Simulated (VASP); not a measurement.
# TiN (Fm-3m) in VASP: elastic constants with LDA

Aim: the elastic constants of TiN with LDA.

Everything below comes from runs of VASP 6.6.1. Logs are shortened: lines on timing, memory, paths and dates and some standing lists are left out, and cuts for length are marked.

## Step 1: The cell of the first run

It takes space group Fm-3m (No. 225, cubic). Conventional cell: a = 4.172 Å, b = 4.172 Å, c = 4.172 Å, α = 90.00°, β = 90.00°, γ = 90.00°. Within 2.8 Å of Ti (site symmetry m-3m) lie 6 N at 2.09 Å. Within 2.8 Å of N (site symmetry m-3m) lie 6 Ti at 2.09 Å.

## Step 2: Elastic constants, LDA

Contents of INCAR:

```
SYSTEM = TiN
PREC = Accurate
ENCUT = 600
EDIFF = 1E-8
ISMEAR = -1
SIGMA = 0.1
LREAL = .FALSE.
LASPH = .TRUE.
NELM = 80
ALGO = Normal
ISIF = 3
LWAVE = .FALSE.
LCHARG = .FALSE.
GGA = CA
NBANDS = 16
IBRION = 6
NFREE = 2
POTIM = 0.015
NSW = 1
```

Contents of KPOINTS:

```
Automatic mesh
0
G
  18 18 18
  0 0 0
```

Contents of POSCAR:

```
TiN
1.0
    0.0000000000      2.0860297774      2.0860297774
    2.0860297774      0.0000000000      2.0860297774
    2.0860297774      2.0860297774      0.0000000000
Ti N
1 1
Direct
    0.0000000000      0.0000000000      0.0000000000
    0.5000000000      0.5000000000      0.5000000000
```

Potentials or basis: VASP PAW LDA potentials, release 64 (Ti_sv, N).

On the command line:

```sh
$ cat potpaw_LDA.64/Ti_sv/POTCAR potpaw_LDA.64/N/POTCAR > POTCAR
$ mpirun -np 1 vasp_std > vasp.out
```

OUTCAR:

```text
SYSTEM = TiN
   PREC = Accurate
   ENCUT = 600
   EDIFF = 1E-8
   ISMEAR = -1
   LREAL = .FALSE.
   LASPH = .TRUE.
   NELM = 80
   ISIF = 3
   GGA = CA
   IBRION = 6
   NFREE = 2
   POTIM = 0.015
   NSW = 1

 ion  position               nearest neighbor table
   1  0.000  0.000  0.000-   2 2.09   2 2.09   2 2.09   2 2.09   2 2.09   2 2.09
   2  0.500  0.500  0.500-   1 2.09   1 2.09   1 2.09   1 2.09   1 2.09   1 2.09

  LATTYP: Found a face centered cubic cell.
 ALAT       =     4.1720595548

  Lattice vectors:

 A1 = (   0.0000000000,   2.0860297774,   2.0860297774)
 A2 = (   2.0860297774,   0.0000000000,   2.0860297774)
 A3 = (   2.0860297774,   2.0860297774,   0.0000000000)

Analysis of symmetry for initial positions (statically):
=====================================================================
 Subroutine PRICEL returns:
 Original cell was already a primitive cell.

 Routine SETGRP: Setting up the symmetry group for a
 face centered cubic supercell.

 Subroutine GETGRP returns: Found 48 space group operations
 (whereof 48 operations were pure point group operations)
 out of a pool of 48 trial point group operations.

The static configuration has the point symmetry O_h .

Analysis of symmetry for dynamics (positions and initial velocities):
=====================================================================
 Subroutine PRICEL returns:
 Original cell was already a primitive cell.

 Routine SETGRP: Setting up the symmetry group for a
 face centered cubic supercell.

 Subroutine GETGRP returns: Found 48 space group operations
 (whereof 48 operations were pure point group operations)
 out of a pool of 48 trial point group operations.

The dynamic configuration has the point symmetry O_h .

 Subroutine INISYM returns: Found 48 space group operations
 (whereof 48 operations are pure point group operations),
 and found     1 'primitive' translations

----------------------------------------------------------------------------------------

                                     Primitive cell

  volume of cell :      18.1548

  direct lattice vectors                    reciprocal lattice vectors
     0.000000000  2.086029777  2.086029777    -0.239689771  0.239689771  0.239689771
     2.086029777  0.000000000  2.086029777     0.239689771 -0.239689771  0.239689771
     2.086029777  2.086029777  0.000000000     0.239689771  0.239689771 -0.239689771

  length of vectors
     2.950091603  2.950091603  2.950091603     0.415154862  0.415154862  0.415154862

  position of ions in fractional coordinates (direct lattice)
     0.000000000  0.000000000  0.000000000
     0.500000000  0.500000000  0.500000000

  ion indices of the primitive-cell ions
   primitive index   ion index
                 1           1
                 2           2

----------------------------------------------------------------------------------------

 KPOINTS: Automatic mesh

Automatic generation of k-mesh.
 Grid dimensions read from file:
 generate k-points for:   18   18   18

 Generating k-lattice:

  Cartesian coordinates                     Fractional coordinates (reciprocal lattice)
    -0.013316098  0.013316098  0.013316098     0.055555556  0.000000000  0.000000000
     0.013316098 -0.013316098  0.013316098     0.000000000  0.055555556  0.000000000
[... 104 lines left out ...]
  free energy    TOTEN  =       -21.68479123 eV

  energy without entropy =      -21.65853666  energy(sigma->0) =      -21.67166394

------------------------ aborting loop because EDIFF is reached ----------------------------------------

  FORCE on cell =-STRESS in cart. coord.  units (eV):
  Direction    XX          YY          ZZ          XY          YZ          ZX
  --------------------------------------------------------------------------------------
  -------------------------------------------------------------------------------------
  Total        0.1187635      0.1187635      0.1187635     -0.0000000     -0.0000000     -0.0000000
  in kB       10.4809844     10.4809844     10.4809844     -0.0000000     -0.0000000     -0.0000000
  external PRESSURE =      10.4809844 kB  Pullay stress =       0.0000000 kB
[... 89 lines left out ...]
  FREE ENERGIE OF THE ION-ELECTRON SYSTEM (eV)
  ---------------------------------------------------
  free  energy   TOTEN  =       -21.6736052672 eV

  energy  without entropy=      -21.6478234104  energy(sigma->0) =      -21.66071434

[... ionic steps 4 to 14 ...]

--------------------------------------- Ionic step       15  -------------------------------------------

 number of electron      16.9999999 magnetization

------------------------ aborting loop because EDIFF is reached ----------------------------------------
[... 67 lines left out ...]
--------------------------------------- Ionic step       17  -------------------------------------------

 number of electron      16.9999996 magnetization

 Free energy of the ion-electron system (eV)
  ---------------------------------------------------
  ext. energy  EPLUGINS =         0.00000000
  ---------------------------------------------------
  free energy    TOTEN  =       -21.68341224 eV

  energy without entropy =      -21.65714253  energy(sigma->0) =      -21.67027739

 E-fermi :  11.8515     XC(G=0): -13.6454

 val. band max:       11.8226624676   @ k =   0.3333   0.0556  -0.3889
 cond. band min:      11.8634317309   @ k =   0.4444   0.2222   0.1111
 fundamental gap:      0.0407692632
 Fermi energy:        11.8514818775

 k-point     1 :       0.0000    0.0000    0.0000
  band No.  band energies     occupation
      1     -45.2084      2.00000
      2     -21.5246      2.00000
      3     -21.5242      2.00000
      4     -21.5242      2.00000
      5      -5.2673      2.00000
      6       9.7960      2.00000
[... 433 lines left out ...]
      3     -21.5831      2.00000
      4     -21.5458      2.00000
      5      -4.1155      2.00000
      6       6.2416      2.00000
[... 8 lines left out ...]
     15      25.2500      0.00000
     16      29.4964      0.00000

 [... further k-points ...]

------------------------ aborting loop because EDIFF is reached ----------------------------------------

  FORCE on cell =-STRESS in cart. coord.  units (eV):
  Direction    XX          YY          ZZ          XY          YZ          ZX
  --------------------------------------------------------------------------------------
  -------------------------------------------------------------------------------------
  Total        0.1321415      0.1190265      0.1190265     -0.0000000     -0.0000000      0.0000000
  in kB       11.6616055     10.5041938     10.5041938     -0.0000000     -0.0000000      0.0000000
  external PRESSURE =      10.8899977 kB  Pullay stress =       0.0000000 kB
[... 17 lines left out ...]
  FREE ENERGIE OF THE ION-ELECTRON SYSTEM (eV)
  ---------------------------------------------------
  free  energy   TOTEN  =       -21.6834122437 eV

  energy  without entropy=      -21.6571425284  energy(sigma->0) =      -21.67027739

 INTERNAL STRAIN TENSORS FROM STRAINED CELLS
 ============================================

 INTERNAL STRAIN TENSOR FOR ION    1 for displacements in x,y,z  (eV/Angst):
          X           Y           Z          XY          YZ          ZX
  --------------------------------------------------------------------------------
  x     0.00000    -0.00000     0.00000     0.00000     0.00000    -0.00000
  y     0.00000     0.00000     0.00000     0.00000     0.00000     0.00000
  z    -0.00000     0.00000     0.00000     0.00000     0.00000    -0.00000

 INTERNAL STRAIN TENSORS FROM DISPLACED ATOMS
 ============================================

 INTERNAL STRAIN TENSOR FOR ION    1 for displacements in x,y,z  (eV/Angst):
          X           Y           Z          XY          YZ          ZX
  --------------------------------------------------------------------------------
  x     0.00000     0.00000     0.00000     0.00000     0.00000     0.00000
  y     0.00000     0.00000     0.00000     0.00000     0.00000     0.00000
  z     0.00000     0.00000     0.00000     0.00000     0.00000     0.00000

 INTERNAL STRAIN TENSOR FOR ION    2 for displacements in x,y,z  (eV/Angst):
          X           Y           Z          XY          YZ          ZX
  --------------------------------------------------------------------------------
  x     0.00000     0.00000     0.00000     0.00000     0.00000     0.00000
  y     0.00000     0.00000     0.00000     0.00000     0.00000     0.00000
  z     0.00000     0.00000     0.00000     0.00000     0.00000     0.00000

 Eigenvectors and eigenvalues of the dynamical matrix
 ----------------------------------------------------

   1 f  =   16.629944 THz   104.489023 2PiTHz  554.715238 cm-1    68.775893 meV
             X         Y         Z           dx          dy          dz
      0.000000  0.000000  0.000000     0.000000    0.475518    0.000000
      2.086030  2.086030  2.086030     0.000000   -0.879706    0.000000
[... 21 lines left out ...]
   6 f/i=    0.002773 THz     0.017426 2PiTHz    0.092511 cm-1     0.011470 meV
             X         Y         Z           dx          dy          dz
      0.000000  0.000000  0.000000    -0.008732   -0.164269   -0.864189
      2.086030  2.086030  2.086030    -0.004720   -0.088794   -0.467130

--------------------------------------------------------------------------------------------------------

 ELASTIC MODULI CONTR FROM IONIC RELAXATION (kBar)
 Direction    XX          YY          ZZ          XY          YZ          ZX
 --------------------------------------------------------------------------------
 XX           0.0000      0.0000      0.0000      0.0000      0.0000      0.0000
 YY           0.0000      0.0000      0.0000      0.0000      0.0000      0.0000
 ZZ           0.0000      0.0000      0.0000      0.0000      0.0000      0.0000
 XY           0.0000      0.0000      0.0000      0.0000      0.0000      0.0000
 YZ           0.0000      0.0000      0.0000      0.0000      0.0000      0.0000
 ZX           0.0000      0.0000      0.0000      0.0000      0.0000      0.0000
 --------------------------------------------------------------------------------

 TOTAL ELASTIC MODULI (kBar)
 Direction    XX          YY          ZZ          XY          YZ          ZX
 --------------------------------------------------------------------------------
 XX        6956.8159   1322.2581   1322.2581     -0.0000      0.0000     -0.0000
 YY        1322.2581   6956.8159   1322.2581      0.0000      0.0000      0.0000
 ZZ        1322.2581   1322.2581   6956.8159      0.0000      0.0000     -0.0000
 XY          -0.0000      0.0000      0.0000   1751.9464     -0.0000      0.0000
 YZ           0.0000      0.0000      0.0000     -0.0000   1751.9464      0.0000
 ZX          -0.0000      0.0000     -0.0000      0.0000      0.0000   1751.9464
 --------------------------------------------------------------------------------
```

Run time: 33 min. Hardware: 1 thread of Intel Xeon 8259CL, shared host; peak memory 0.93 GiB.

Results:

| Quantity | Value |
| --- | --- |
| Elastic constants C11, C12, C44 | 696, 132, 175 GPa |
| Voigt bulk modulus | 320 GPa |
| Highest phonon frequency at Γ | 555 cm⁻¹ |

Phonon frequencies in cm⁻¹ (negative: imaginary):
| q point | frequencies |
| --- | --- |
| (0.000, 0.000, 0.000) | 0 0 0 555 555 555 |

Elastic tensor in Voigt notation (GPa, in the Cartesian axes of the cell as first typed):
```
696 132 132   0   0   0
132 696 132   0   0   0
132 132 696   0   0   0
  0   0   0 175   0   0
  0   0   0   0 175   0
  0   0   0   0   0 175
```

Clamped-ion elastic tensor (GPa):
```
696 132 132   0   0   0
132 696 132   0   0   0
132 132 696   0   0   0
  0   0   0 175   0   0
  0   0   0   0 175   0
  0   0   0   0   0 175
```

Caveat: the cell is under stress, which shifts elastic constants.
